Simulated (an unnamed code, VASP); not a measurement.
# Two plane-wave programs on Zr2AlN3

INCAR

```
PREC = Accurate
ENCUT = 600
EDIFF = 1E-7
ISMEAR = 0
SIGMA = 0.1
LREAL = False
LASPH = True
NELM = 120
ALGO = Normal
ISIF = 3
LWAVE = False
LCHARG = False
GGA = PE
IBRION = 2
NSW = 90
EDIFFG = -0.04
GGA_COMPAT = False
NELMIN = 4
```

The input KPOINTS:

```
regular mesh
0
Gamma
  6 6 1
```

POSCAR

```
Zr2AlN3
1.0
    3.2984416700      0.0000000000      0.0000000000
   -1.6492208300      2.8565342800      0.0000000000
    0.0000000000      0.0000000000     17.0451322500
Zr Al N
4 2 6
Direct
    0.3333333300      0.6666666700      0.0833333300
    0.3333333300      0.6666666700      0.4166666700
    0.6666666700      0.3333333300      0.5833333300
    0.6666666700      0.3333333300      0.9166666700
    0.3333333300      0.6666666700      0.7500000000
    0.6666666700      0.3333333300      0.2500000000
    0.0000000000      0.0000000000      0.0000000000
    0.0000000000      0.0000000000      0.3333333300
    0.0000000000      0.0000000000      0.6666666700
    0.0000000000      0.0000000000      0.1666666700
    0.0000000000      0.0000000000      0.5000000000
    0.0000000000      0.0000000000      0.8333333300
```

Input for the unnamed code:

```yaml
crystal:
  lattice:
    - [3.29844167, 0.0, 0.0]
    - [-1.64922083, 2.85653428, 0.0]
    - [0.0, 0.0, 17.04513225]
  atoms:
    - { symbol: Zr, position: [0.33333333, 0.66666667, 0.08333333] }
    - { symbol: Zr, position: [0.33333333, 0.66666667, 0.41666667] }
    - { symbol: Zr, position: [0.66666667, 0.33333333, 0.58333333] }
    - { symbol: Zr, position: [0.66666667, 0.33333333, 0.91666667] }
    - { symbol: Al, position: [0.33333333, 0.66666667, 0.75] }
    - { symbol: Al, position: [0.66666667, 0.33333333, 0.25] }
    - { symbol: "N", position: [0.0, 0.0, 0.0] }
    - { symbol: "N", position: [0.0, 0.0, 0.33333333] }
    - { symbol: "N", position: [0.0, 0.0, 0.66666667] }
    - { symbol: "N", position: [0.0, 0.0, 0.16666667] }
    - { symbol: "N", position: [0.0, 0.0, 0.5] }
    - { symbol: "N", position: [0.0, 0.0, 0.83333333] }
basis:
  ecutwfc: 420
kpoints:
  mp_grid: { grid: [6, 6, 1] }
hamiltonian:
  xc: pbe
scf:
  occupations: { method: gaussian, width: 0.1 }
  lower_state_search: "off"
output:
  forces: true
  stress: true
  eigenvalues: true
relax:
  adjacent_minimum: "off"
  f_tol: 0.04
  max_steps: 70
  cell: { stress_tol: 0.4 }
```

Alike in both runs: task relaxation of cell and atoms; functional PBE; k mesh 6 × 6 × 1; occupations gaussian, width 0.1 eV; no spin polarisation.

|  | VASP | unnamed code |
| --- | --- | --- |
| version | VASP 6.6.1 | unnamed code |
| potentials or method | VASP PAW PBE potentials, release 64 (Zr_sv, Al, N) | scalar-relativistic, plane waves, PAW |
| plane-wave cutoff (eV) | 600 | 420 |
| valence electrons in the cell | 84 | 84 |

```csv
,VASP,unnamed code,unnamed code less VASP
"gap on the k mesh at the Fermi level, each at its own relaxed structure (eV)",none,none,-
relaxed volume (Å³/atom),11.21,11.23,+0.017
relaxed length of the cell vector where the two differ most in proportion (Å),3.088,3.090,+0.0024
```

A gap of «none» marks a metal or a gap that the smearing closes.

The k mesh is coarse, so the values compare programs but aren't converged. Noted on VASP's run: the volume moved by over 15 %.

How long it took:

|  | unnamed code | VASP |
| --- | --- | --- |
| wall time | 78 s | not given |
| run on | 1 thread | 1 core |
| processor | AMD EPYC (Zen 3) | Intel Xeon 6975P-C (Granite Rapids) |
| launch command | `dft run input.yaml --threads 1 --pin off --max-ram 2560MiB --backend cpu --events-out ev --progress --plain --runs-dir out` | `mpirun -np 1 vasp_std > vasp.out` |

Each run was timed once on a host shared with other jobs, which can slow it. The unnamed code's time covers its whole relaxation, of 7 steps. The unnamed code was a development build. These times show the scale of the cost.
